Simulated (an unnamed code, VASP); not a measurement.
## SbO5: VASP beside the unnamed code

```
Sb O
1.0
     4.86898    0.00000    0.00000
    -2.43449    4.21666    0.00000
     0.00000    0.00000    4.00724
Sb O
1 5
Direct
  0.00000 0.00000 0.00000
  0.00000 0.50000 0.50000
  0.50000 0.50000 0.50000
  0.33333 0.66667 0.00000
  0.50000 0.00000 0.50000
  0.66667 0.33333 0.00000
```

Change from the starting cell: species swapped into the GdRh5 type (P6/mmm, No. 191).

Alike in both runs: task relaxation of cell and atoms; functional PBE; k mesh 6 × 6 × 4; occupations gaussian, width 0.1 eV; no spin polarisation.

|  | VASP | unnamed code |
| --- | --- | --- |
| version | VASP 6.6.1 | unnamed code |
| potentials or method | VASP PAW PBE potentials, release 64 (Sb, O), cutoff 600 eV | scalar-relativistic, plane waves, PAW |
| valence electrons in the cell | 35 | 45 |

VASP gave:

| Item | Value |
| --- | --- |
| gap on the k mesh at the Fermi level, each at its own relaxed structure (eV) | none |
| relaxed volume (Å³/atom) | 10.71 |
| relaxed length of the cell vector where the two differ most in proportion (Å) | 5.265 |

Task: What did the unnamed code give for the same quantities?

Result: gap on the k mesh at the Fermi level, each at its own relaxed structure (eV): none; relaxed volume (Å³/atom): 11.94; relaxed length of the cell vector where the two differ most in proportion (Å): 5.843.

A gap of «none» marks a metal or a gap that the smearing closes. One of these differences is far larger than is usual between the two programs; its cause wasn't traced. VASP's potentials hold 35 valence electrons a cell and the unnamed code's 45, so a difference there can come from the potentials and not from the codes.

The k mesh is coarse, so the values compare programs but aren't converged. Neither program's run includes spin-orbit coupling. Noted on VASP's run: the volume moved by over 15 %.

Run times:

- unnamed code: 67 s of wall time on 1 thread of an Arm Neoverse V1, started by `dft run input.yaml --threads 1 --pin off --max-ram 2560MiB --backend cpu --events-out ev --progress --plain --runs-dir out`.

Each run was timed once on a shared host, so it is rough. The unnamed code's time covers its whole relaxation, of 22 steps. The unnamed code was a development build.
